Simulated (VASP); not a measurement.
A run of VASP 6.6.1 is set up as follows.

File INCAR:

```
PREC     = Accurate       # precision mode
ENCUT    = 500            # plane-wave cutoff, eV
EDIFF    = 1E-6           # SCF threshold, eV
ISMEAR   = 0              # smearing method
SIGMA    = 0.05           # smearing width, eV
LREAL    = False          # projectors in reciprocal space
LASPH    = True           # aspherical terms in the spheres
NELM     = 200            # most SCF steps
ALGO     = Normal         # electronic algorithm
ISIF     = 2              # what is computed and relaxed
LWAVE    = False          # write WAVECAR
LCHARG   = True           # write CHGCAR
LELF     = True           # ELF
LVHAR    = True         
NBANDS   = 15             # bands
GGA_COMPAT= False        
LMAXMIX  = 6              # l up to which the mixer works
```

KPOINTS

```
Automatic mesh
0
Gamma
  8 8 8
```

Contents of POSCAR:

```
AcAs
1.0
    0.0000000000      3.5263468188      3.5263468188
    3.5263468188      0.0000000000      3.5263468188
    3.5263468188      3.5263468188      0.0000000000
Ac As
1 1
Direct
    0.0000000000      0.0000000000      0.0000000000
    0.2500000000      0.2500000000      0.2500000000
```

Potentials or basis: VASP PAW LDA potentials, release 64 (Ac, As).

Run with:

```sh
$ cat potpaw_LDA.64/Ac/POTCAR potpaw_LDA.64/As/POTCAR > POTCAR
$ mpirun -np 1 vasp_std > vasp.out
```

Question: Predict the band gap on the k mesh.

Answer: 0.92 eV (least direct gap 1.35 eV).

Question: Estimate the pressure.

Answer: -2.4 GPa.

Caveat: spin-orbit coupling is left out, which moves the levels of the heavy elements. A k mesh can miss the band edges.

Time and hardware: the LDA single point behind this (2 atoms in its input) took 64 s of wall time on one MPI rank of Intel Xeon 8259CL. The host was shared, so the time is rough.
